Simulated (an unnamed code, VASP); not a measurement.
**Two plane-wave programs on CdTe**

```
Cd Te
1.0
     0.00000    3.20500    3.20500
     3.20500    0.00000    3.20500
     3.20500    3.20500    0.00000
Cd Te
1 1
Direct
  0.99688 0.00312 0.00312
  0.25000 0.25000 0.25000
```

Alike in both runs: task single point; functional PBE; k mesh 4 × 4 × 4; no spin polarisation.

```csv
,VASP,unnamed code
version,VASP 6.6.1,unnamed code
potentials or method,"VASP PAW PBE potentials, release 64 (Cd, Te)","plane waves, norm-conserving potentials"
plane-wave cutoff (eV),520,1120
occupations,"gaussian, width 0.01 eV",fixed
valence electrons in the cell,18,36
```

|  | VASP | unnamed code | unnamed code less VASP |
| --- | --- | --- | --- |
| gap on the k mesh at the Fermi level (eV) | 0.85 | 0.85 | -0.001 |

VASP's potentials hold 18 valence electrons a cell and the unnamed code's 36, so a difference there can come from the potentials and not from the codes.

The k mesh is coarse, so the values compare programs but aren't converged. Neither program's run includes spin-orbit coupling.
